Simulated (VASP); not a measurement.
SiGe, 2 atoms in the cell. The cell holds a slab with vacuum, 2 atoms: a = 3.901 Å, b = 3.901 Å, c = 18.485 Å, α = 90.00°, β = 90.00°, γ = 120.00°. 

| Property | Result |
| --- | --- |
| Program | VASP 6.6.1 |
| Task | single point |
| Functional | PBE |
| Dispersion | D3(BJ) |
| Potentials or basis | VASP PAW PBE potentials, release 64 (Si, Ge_d) |
| Cutoff | 410 eV |
| k mesh | 9 × 9 × 1 |
| Occupations | gaussian, width 0.1 eV |
| Spin | no spin polarisation |
| Dipole correction | yes |
| Further INCAR settings | ALGO = Normal; EDIFF = 1e-06; NBANDS = 16; NELMDL = -8 |

Potentials or basis: VASP PAW PBE potentials, release 64 (Si, Ge_d).

The run is started by

```bash
$ cat potpaw_PBE.64/Si/POTCAR potpaw_PBE.64/Ge_d/POTCAR > POTCAR
$ mpirun -np 1 vasp_std > vasp.out
```

Hardware: 1 thread of Intel(R) Xeon(R) 6975P-C (Granite Rapids), on a shared host.

Question: How long does it take, and how much memory?

Answer: It took 38 s on 1 thread of Intel(R) Xeon(R) 6975P-C (Granite Rapids) (shared host), peak memory 0.3 GiB. Counts: scf iterations 24, k points 12.
